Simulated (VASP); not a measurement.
A run of VASP 6.6.1 is set up as follows.

File INCAR:

```
  PREC = Accurate
  ENCUT = 500
  EDIFF = 1E-6
  ISMEAR = 0
  SIGMA = 0.1
  LREAL = F
  LASPH = T
  NELM = 200
  ALGO = Normal
  ISIF = 2
  LWAVE = F
  LCHARG = F
  MAGMOM = 0 0 0 0 0 0 0 0 0 0 0 0
  LORBIT = 11
  LSORBIT = T
  GGA_COMPAT = F
  LORBMOM = T
  GGA = CA
  NBANDS = 74
```

KPOINTS

```
Automatic mesh
0
Gamma
  5 5 4
```

Contents of POSCAR:

```
Sb
1.0
    4.5277000000      0.0000000000      0.0000000000
    0.0000000000      4.4211000000      0.0000000000
   -1.3205190000      0.0000000000      6.3643480000
Sb
4
Direct
    0.3399300000      0.2500000000      0.6836700000
    0.9366380000      0.7500000000      0.7627580000
    0.0633620000      0.2500000000      0.2372420000
    0.6600700000      0.7500000000      0.3163300000
```

Potentials or basis: VASP PAW LDA potentials, release 64 (Sb_d_GW).

Run with:

```bash
$ cat potpaw_LDA.64/Sb_d_GW/POTCAR > POTCAR
$ mpirun -np 1 vasp_ncl > vasp.out
```

Estimate the pressure.

-3.4 GPa.

Predict the net moment.

0.00 μB per cell.

Estimate the largest force.

0.160 eV/Å.

Stress tensor (GPa, compression positive):
```
-3.48  0.00  0.19
 0.00 -3.63  0.00
 0.19  0.00 -3.20
```

Caveat: the cell stands under tension.

Time and hardware: the LDA single point with spin-orbit coupling behind this (4 atoms in its input) took 32 min on one MPI rank of Intel Xeon 6975P-C (Granite Rapids). The host was shared, so the time is rough.
